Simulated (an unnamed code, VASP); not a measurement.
# ZrO2: VASP beside the unnamed code

INCAR

```
SYSTEM = ZrO2
PREC = Accurate ; ENCUT = 600
EDIFF = 1E-6 ; ISMEAR = -1
SIGMA = 0.02 ; LREAL = .FALSE.
LASPH = .TRUE. ; NELM = 120
ALGO = Normal ; ISIF = 2
LWAVE = .FALSE. ; LCHARG = .TRUE.
GGA = PE ; LELF = .TRUE.
LVHAR = .TRUE. ; NBANDS = 19
GGA_COMPAT = .FALSE.
```

KPOINTS

```
Automatic mesh
0
G
  8 8 8
  0 0 0
```

POSCAR

```
ZrO2
1.0
   -0.0907850110      2.5175464160      2.5175464160
    2.5175464160     -0.0907850110      2.5175464160
    2.5175464160      2.5175464160     -0.0907850110
Zr O
1 2
Direct
    0.0000000000      0.0000000000      0.0000000000
    0.2526660669      0.2526660669      0.2526660669
    0.7473339331      0.7473339331      0.7473339331
```

Input for the unnamed code:

```yaml
crystal:
  lattice:
    - [-0.090785011, 2.517546416, 2.517546416]
    - [2.517546416, -0.090785011, 2.517546416]
    - [2.517546416, 2.517546416, -0.090785011]
  atoms:
    - { symbol: Zr, position: [0.0, 0.0, 0.0] }
    - { symbol: O, position: [0.2526660669, 0.2526660669, 0.2526660669] }
    - { symbol: O, position: [0.7473339331, 0.7473339331, 0.7473339331] }
kpoints:
  mp_grid: { grid: [8, 8, 8] }
  band_path:
    path:
      - [0.0, 0.0, 0.0]
      - [0.5, 0.0, 0.5]
      - [0.625, 0.25, 0.625]
      - [0.375, 0.375, 0.75]
      - [0.5, 0.5, 0.5]
      - [0.5, 0.25, 0.75]
    npoints: 1
hamiltonian:
  xc: pbe
scf:
  occupations: { method: fermi_dirac, width: 0.02 }
  n_extra_bands: 4
output:
  forces: true
  stress: true
  eigenvalues: true
```

Change from the starting cell: epitaxial_111 strain +2.5%.

Alike in both runs: task single point; functional PBE; k mesh 8 × 8 × 8; occupations fermi-dirac, width 0.02 eV; no spin polarisation.

|  | VASP | unnamed code |
| --- | --- | --- |
| version | VASP 6.6.1 | unnamed code |
| potentials or method | VASP PAW PBE potentials, release 64 (Zr_sv, O) | plane waves, PAW |
| plane-wave cutoff (eV) | 600 | 420 |
| valence electrons in the cell | 24 | 24 |

|  | VASP | unnamed code | unnamed code less VASP |
| --- | --- | --- | --- |
| gap on the k mesh at the Fermi level (eV) | 3.31 | 3.32 | +0.006 |
| pressure (GPa) | -0.8 | -0.9 | -0.07 |
| traceless stress, the component that is largest in VASP (GPa) | 2.29 | 2.25 | -0.043 |
| rms of the force components (eV/Å) | 0.015 | 0.012 | -0.0028 |

Atom by atom the forces differ by 0.003 eV/Å (rms over components).

Time and hardware:

|  | VASP | unnamed code |
| --- | --- | --- |
| wall time | not given | 3.4 s |
| run on | 1 core | 2 threads |
| processor | Intel Xeon 8259CL | not recorded |
| launch command | `mpirun -np 1 vasp_std > vasp.out` | `dft run input.yaml --threads 2 --pin off --max-ram 2211MiB --backend cpu --events-out ev --progress --plain --runs-dir out` |

Each time is that of a single run on a shared host, so it is rough. A run may also have computed things that aren't shown. The unnamed code was a development build. These times show the scale of the cost.
